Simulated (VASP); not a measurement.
# AlN (P6_3mc) in VASP: notebook, part 2 of 2

VASP 6.6.1. The steps go on from the part before.

## Step 4: Single point, r2SCAN (9.78 Å³/atom)

This run uses another cell than the first one, of 9.78 Å³/atom.

The input, POSCAR:

```
AlN
1.0
    3.0480577333      0.0000000000      0.0000000000
   -1.5240288667      2.6396954293      0.0000000000
    0.0000000000      0.0000000000      4.8615523392
Al N
2 2
Direct
    0.3333333333      0.6666666667     -0.0014898660
    0.6666666667      0.3333333333      0.4985101340
    0.3333333333      0.6666666667      0.3814898660
    0.6666666667      0.3333333333      0.8814898660
```

The input, INCAR.step1:

```
SYSTEM = AlN
ALGO = Normal ; EDIFF = 1E-4
ENCUT = 520 ; GGA = PE
ISMEAR = 0 ; LASPH = .True.
LCHARG = .False. ; LREAL = .False.
LWAVE = .True. ; NBANDS = 16
NELM = 80 ; PREC = Accurate
SIGMA = 0.02
```

The input, INCAR.step2:

```
SYSTEM = AlN
ALGO = Normal ; EDIFF = 1E-6
ENCUT = 520 ; ISIF = 2
ISMEAR = 0 ; ISTART = 1
LASPH = .True. ; LCHARG = .False.
LMIXTAU = .True. ; LREAL = .False.
LWAVE = .False. ; METAGGA = R2SCAN
NBANDS = 16 ; NELM = 80
PREC = Accurate ; SIGMA = 0.02
```

The input, KPOINTS:

```
k-points
0
Gamma
  12 12 6
  0 0 0
```

On the command line:

```sh
cat potpaw_PBE.64/Al/POTCAR potpaw_PBE.64/N/POTCAR > POTCAR
cp INCAR.step1 INCAR
mpirun -np 1 vasp_std > vasp.out
cp INCAR.step2 INCAR
mpirun -np 1 vasp_std > vasp.out
```

Run time: 66 s. Hardware: 1 thread of Intel Xeon 8481C, shared host; peak memory 0.18 GiB.

Results (log left out):

| Property | Result |
| --- | --- |
| Free energy | -38.3506 eV |
| Pressure | 14.3 GPa |
| Band gap on the k mesh | 5.47 eV |

Levels at points of the mesh, in eV from the valence-band top:
| k point | band 5 | band 6 | band 7 | band 8 | band 9 | band 10 | band 11 | band 12 |
| --- | --- | --- | --- | --- | --- | --- | --- | --- |
| (0.00, 0.00, 0.00) | -0.98 | -0.30 | -0.30 | 0.00 | 5.47 | 8.03 | 12.16 | 12.42 |
| (0.50, 0.00, 0.00) | -3.57 | -2.29 | -1.88 | -0.77 | 6.60 | 6.74 | 9.58 | 11.70 |
| (0.00, 0.00, 0.50) | -0.65 | -0.65 | -0.65 | -0.65 | 7.79 | 7.79 | 11.85 | 11.85 |
| (0.50, 0.00, 0.50) | -1.61 | -1.61 | -1.47 | -1.47 | 6.21 | 6.21 | 10.51 | 10.51 |

Caveat: the cell stands under pressure; the PAW data sets were made with another functional, which shifts forces and pressure a little. A k mesh can miss the band edges.

## Step 5: Single point, r2SCAN (10.09 Å³/atom)

This run uses another cell than the first one, of 10.09 Å³/atom.

The input, POSCAR:

```
AlN
1.0
    3.0774935359      0.0000000000      0.0000000000
   -1.5387467680      2.6651875821      0.0000000000
    0.0000000000      0.0000000000      4.9211989766
Al N
2 2
Direct
    0.3333333333      0.6666666667     -0.0010644471
    0.6666666667      0.3333333333      0.4989355529
    0.3333333333      0.6666666667      0.3810644471
    0.6666666667      0.3333333333      0.8810644471
```

The input, INCAR.step1:

```
PREC = Accurate
ENCUT = 520
ISMEAR = 0
SIGMA = 0.02
LREAL = False
LASPH = True
NELM = 60
NBANDS = 16
GGA = PE
ALGO = Normal
EDIFF = 1E-4
LWAVE = True
LCHARG = False
```

The input, INCAR.step2:

```
PREC = Accurate
ENCUT = 520
EDIFF = 1E-6
ISMEAR = 0
SIGMA = 0.02
LREAL = False
LASPH = True
NELM = 60
ALGO = Normal
ISIF = 2
LWAVE = False
LCHARG = False
METAGGA = R2SCAN
LMIXTAU = True
NBANDS = 16
ISTART = 1
```

The input, KPOINTS:

```
regular mesh
0
Gamma
  12 12 6
```

Potentials or basis: VASP PAW PBE potentials, release 64 (Al, N).

On the command line:

```sh
cat potpaw_PBE.64/Al/POTCAR potpaw_PBE.64/N/POTCAR > POTCAR
cp INCAR.step1 INCAR
mpirun -np 1 vasp_std > vasp.out
cp INCAR.step2 INCAR
mpirun -np 1 vasp_std > vasp.out
```

OUTCAR:

```text
PREC = Accurate
   ENCUT = 520
   EDIFF = 1E-6
   ISMEAR = 0
   LREAL = False
   LASPH = True
   NELM = 60
   ISIF = 2
   METAGGA = R2SCAN
   ISTART = 1

 ion  position               nearest neighbor table
   1  0.333  0.667  0.999-   4 1.87   4 1.87   4 1.87   3 1.88   2 3.04   2 3.04   2 3.04   2 3.04
                             2 3.04   2 3.04
   2  0.667  0.333  0.499-   3 1.87   3 1.87   3 1.87   4 1.88   1 3.04   1 3.04   1 3.04   1 3.04
                             1 3.04   1 3.04
   3  0.333  0.667  0.381-   2 1.87   2 1.87   2 1.87   1 1.88
   4  0.667  0.333  0.881-   1 1.87   1 1.87   1 1.87   2 1.88

  LATTYP: Found a hexagonal cell.
 ALAT       =     3.0774935359
 C/A-ratio  =     1.5990931968

  Lattice vectors:

 A1 = (   3.0774935359,   0.0000000000,   0.0000000000)
 A2 = (  -1.5387467680,   2.6651875821,   0.0000000000)
 A3 = (   0.0000000000,   0.0000000000,   4.9211989766)

Analysis of symmetry for initial positions (statically):
=====================================================================
 Subroutine PRICEL returns:
 Original cell was already a primitive cell.

 Routine SETGRP: Setting up the symmetry group for a
 hexagonal supercell.

 Subroutine GETGRP returns: Found 12 space group operations
 (whereof  6 operations were pure point group operations)
 out of a pool of 24 trial point group operations.

The static configuration has the point symmetry C_3v.
 The point group associated with its full space group is C_6v.

Analysis of symmetry for dynamics (positions and initial velocities):
=====================================================================
 Subroutine PRICEL returns:
 Original cell was already a primitive cell.

 Routine SETGRP: Setting up the symmetry group for a
 hexagonal supercell.

 Subroutine GETGRP returns: Found 12 space group operations
[... 122 lines left out ...]
   EFERMI =   0.00;   METHOD = LEGACY
   ISMEAR =     0;   SIGMA  =   0.02  broadening in eV -4-tet -1-fermi 0-gaus
   EFERMI_NEDOS =   21; number of points for ismear=-14 and -15
   IALGO  =     38    algorithm
   IMIX   =      4    mixing-type and parameters
     AMIX     =   0.40;   BMIX     =  1.00
     AMIX_MAG =   1.60;   BMIX_MAG =  1.00
  volume/ion in A,a.u.               =      10.09        68.10
  Fermi-wavevector in a.u.,A,eV,Ry     =   1.202586  2.272558 19.676929  1.446214
  Thomas-Fermi vector in A             =   2.338363
   LORBIT       =      0    0 simple, 1 ext, 2 COOP (PROOUT), +10 PAW based schemes
   METAGGA = R2SCAN    functional components
   LHFCALC =     F    Hartree Fock is set to
   AEXX    =    0.0000 exact exchange contribution
   IVDW    =     0    specifies the selected vdW correction
   LEPSILON=     F    determine dielectric tensor
   LRPA    =     F    only Hartree local field effects (RPA)
 non-spin polarized calculation
 Gauss-broadening in eV      SIGMA  =   0.02
  energy-cutoff  :      520.00
  volume of cell :       40.36
 maximum number of plane-waves:      1104
 NGX is ok and might be reduce to    24

 number of electron      15.9999996 magnetization

 Free energy of the ion-electron system (eV)
  ---------------------------------------------------
  ext. energy  EPLUGINS =         0.00000000
  ---------------------------------------------------
  free energy    TOTEN  =       -38.43203288 eV

  energy without entropy =      -38.43203288  energy(sigma->0) =      -38.43203288

 E-fermi :   6.3151     XC(G=0): -11.5560

 val. band max:        6.2289126086   @ k =   0.0000   0.0000   0.0000
 cond. band min:      11.4207338732   @ k =   0.0000   0.0000   0.0000
 fundamental gap:      5.1918212646
 Fermi energy:         6.3151128325

 k-point     1 :       0.0000    0.0000    0.0000
  band No.  band energies     occupation
      1      -9.9553      2.00000
      2      -7.7287      2.00000
      3       0.0106      2.00000
      4       5.3013      2.00000
      5       5.3013      2.00000
      6       5.9749      2.00000
[... 433 lines left out ...]
      3       1.1416      2.00000
      4       2.1570      2.00000
      5       2.7742      2.00000
      6       4.3545      2.00000
[... 8 lines left out ...]
     15      20.0707      0.00000
     16      21.9289      0.00000

 [... further k-points ...]
[... 5 lines left out ...]
  --------------------------------------------------------------------------------------
  -------------------------------------------------------------------------------------
  Total        1.6069975      1.6069975      1.6313179     -0.0000000      0.0000000      0.0000000
  in kB       63.7866711     63.7866711     64.7520196     -0.0000000      0.0000000      0.0000000
  external PRESSURE =      64.1084540 kB  Pullay stress =       0.0000000 kB

 VOLUME and BASIS-vectors are now :
 -----------------------------------------------------------------------------
  energy-cutoff  :      520.00
  volume of cell :       40.36
      direct lattice vectors                 reciprocal lattice vectors
     3.077493536  0.000000000  0.000000000     0.324939756  0.187604056  0.000000000
    -1.538746768  2.665187582  0.000000000     0.000000000  0.375208112  0.000000000
     0.000000000  0.000000000  4.921198977     0.000000000  0.000000000  0.203202513

 POSITION                                       TOTAL-FORCE (eV/Angst)
 -----------------------------------------------------------------------------------
     -0.00000      1.77679      4.91596         0.000000     -0.000000     -0.008032
      1.53875      0.88840      2.45536         0.000000      0.000000     -0.008032
     -0.00000      1.77679      1.87529        -0.000000     -0.000000      0.008032
      1.53875      0.88840      4.33589        -0.000000     -0.000000      0.008032
 -----------------------------------------------------------------------------------
    total drift:                               -0.000000      0.000000     -0.023728

  FREE ENERGIE OF THE ION-ELECTRON SYSTEM (eV)
  ---------------------------------------------------
  free  energy   TOTEN  =       -38.4320328783 eV

  energy  without entropy=      -38.4320328783  energy(sigma->0) =      -38.43203288
```

OUTCAR.step1:

```text
PREC = Accurate
   ENCUT = 520
   ISMEAR = 0
   LREAL = False
   LASPH = True
[... 689 lines left out ...]
     -0.00000      1.77679      4.91596         0.000000      0.000000     -0.015056
      1.53875      0.88840      2.45536        -0.000000     -0.000000     -0.015056
     -0.00000      1.77679      1.87529        -0.000000      0.000000      0.015056
      1.53875      0.88840      4.33589         0.000000      0.000000      0.015056
 -----------------------------------------------------------------------------------
    total drift:                               -0.000000      0.000000     -0.001144

  FREE ENERGIE OF THE ION-ELECTRON SYSTEM (eV)
  ---------------------------------------------------
  free  energy   TOTEN  =       -29.7071686865 eV

  energy  without entropy=      -29.7071686865  energy(sigma->0) =      -29.70716869
```

Run time: 68 s. Hardware: 1 thread of Intel Xeon 8481C, shared host; peak memory 0.19 GiB.

Results:

| Property | Result |
| --- | --- |
| Free energy | -38.4320 eV |
| Pressure | 6.4 GPa |
| Largest force | 0.008 eV/Å |
| Band gap on the k mesh | 5.19 eV |

Forces on the atoms (eV/Å):
```
Al   0.000  0.000 -0.008
Al   0.000  0.000 -0.008
N    0.000  0.000  0.008
N    0.000  0.000  0.008
```

Caveat: the cell stands under pressure; the PAW data sets were made with another functional, which shifts forces and pressure a little. A k mesh can miss the band edges.

## Step 6: Single point, r2SCAN (11.03 Å³/atom)

This run uses another cell than the first one, of 11.03 Å³/atom.

The input, POSCAR:

```
AlN
1.0
    3.1642317639      0.0000000000      0.0000000000
   -1.5821158819      2.7403050910      0.0000000000
    0.0000000000      0.0000000000      5.0870122461
Al N
2 2
Direct
    0.3333333333      0.6666666667     -0.0004345014
    0.6666666667      0.3333333333      0.4995654986
    0.3333333333      0.6666666667      0.3804345014
    0.6666666667      0.3333333333      0.8804345014
```

The input, INCAR.step1:

```
ALGO = Normal
EDIFF = 1E-4
ENCUT = 520
GGA = PE
ISMEAR = 0
LASPH = True
LCHARG = False
LREAL = False
LWAVE = True
NBANDS = 16
NELM = 80
PREC = Accurate
SIGMA = 0.02
```

The input, INCAR.step2:

```
ALGO = Normal
EDIFF = 1E-6
ENCUT = 520
ISIF = 2
ISMEAR = 0
ISTART = 1
LASPH = True
LCHARG = False
LMIXTAU = True
LREAL = False
LWAVE = False
METAGGA = R2SCAN
NBANDS = 16
NELM = 80
PREC = Accurate
SIGMA = 0.02
```

The input, KPOINTS:

```
k-points
0
Gamma
  12 12 6
```

Potentials or basis: VASP PAW PBE potentials, release 64 (Al, N).

On the command line:

```sh
cat potpaw_PBE.64/Al/POTCAR potpaw_PBE.64/N/POTCAR > POTCAR
cp INCAR.step1 INCAR
mpirun -np 1 vasp_std > vasp.out
cp INCAR.step2 INCAR
mpirun -np 1 vasp_std > vasp.out
```

It took 66 s on 1 thread of Intel Xeon 8481C, shared host; peak memory 0.19 GiB.

It converged, with:

```
Free energy            : -38.3633 eV
Pressure               : -11.3 GPa
Largest force          : 0.005 eV/Å
Band gap on the k mesh : 4.41 eV
```

Forces in eV/Å, atoms in the order of the input:
```
Al   0.000  0.000  0.005
Al   0.000  0.000  0.005
N    0.000  0.000 -0.005
N    0.000  0.000 -0.005
```

Levels at points of the mesh, in eV from the valence-band top:
| k point | band 6 | band 7 | band 8 | band 9 | band 10 | band 11 |
| --- | --- | --- | --- | --- | --- | --- |
| (0.00, 0.00, 0.00) | -0.18 | -0.18 | 0.00 | 4.41 | 7.06 | 11.12 |
| (0.50, 0.00, 0.00) | -2.02 | -1.67 | -0.67 | 6.30 | 6.38 | 8.55 |
| (0.00, 0.00, 0.50) | -0.51 | -0.51 | -0.51 | 6.76 | 6.76 | 10.82 |
| (0.50, 0.00, 0.50) | -1.41 | -1.33 | -1.33 | 5.79 | 5.79 | 9.79 |

Caveat: the cell stands under tension; the PAW data sets were made with another functional, which shifts forces and pressure a little.

## Step 7: Summary

```tsv
task	cell	gap on the mesh (eV)	pressure (GPa)
single point	a = 3.202, b = 3.202, c = 5.157 Å, angles 90.0, 90.0, 120.0°, 4 atoms, atomic positions A	4.09	-17.1
relaxation of the atoms	atoms relaxed from a = 3.113, b = 3.113, c = 4.981 Å, angles 90.0, 90.0, 120.0°, 4 atoms, atomic positions B	4.87	-1.4
single point	a = 3.048, b = 3.048, c = 4.862 Å, angles 90.0, 90.0, 120.0°, 4 atoms, atomic positions C	5.47	14.3
single point	a = 3.077, b = 3.077, c = 4.921 Å, angles 90.0, 90.0, 120.0°, 4 atoms, atomic positions D	5.19	6.4
single point	a = 3.164, b = 3.164, c = 5.087 Å, angles 90.0, 90.0, 120.0°, 4 atoms, atomic positions E	4.41	-11.3
```

Alike in all rows: level r2SCAN; potentials or basis VASP PAW PBE potentials, release 64 (Al, N); no spin polarisation; k mesh 12 × 12 × 6; cutoff (eV) 520; smearing gaussian 0.02 eV.

Caveats: the PAW data sets were made with another functional, which shifts forces and pressure a little; the cell stands under tension (at least some runs); the cell stands under pressure (at least some runs).

Absolute energies hang on the potentials; compare differences alone.
